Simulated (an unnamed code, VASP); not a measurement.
**LiF: VASP beside the unnamed code**

```
Li F
1.0
     0.00000    2.02019    2.02019
     2.02019    0.00000    2.02019
     2.02019    2.02019    0.00000
Li F
1 1
Direct
  0.00000 0.00000 0.00000
  0.50000 0.50000 0.50000
```

Alike in both runs: task single point; functional PBE; k mesh 10 × 10 × 10; no spin polarisation.

|  | VASP | unnamed code |
| --- | --- | --- |
| version | VASP 6.6.1 | unnamed code |
| potentials or method | VASP PAW PBE potentials, release 64 (Li_sv, F) | scalar-relativistic, plane waves, PAW |
| plane-wave cutoff (eV) | 750 | 420 |
| occupations | gaussian, width 0.01 eV | fixed |
| valence electrons in the cell | 10 | 10 |

```csv
,VASP,unnamed code,unnamed code less VASP
gap on the k mesh at the Fermi level (eV),9.00,9.01,+0.011
least direct gap on the mesh (eV),9.00,9.01,+0.011
pressure (GPa),0.7,1.4,+0.73
```

Cost of the runs:

- unnamed code: 0.67 s of wall time on 1 thread of an Arm Neoverse V2, started by `dft run input.yaml --threads 1 --pin off --max-ram 3072MiB --backend cpu --events-out ev --progress --plain --runs-dir out`.

Each time is that of a single run on a shared host, so it is rough. A run may also have computed things that aren't shown. The unnamed code was a development build.
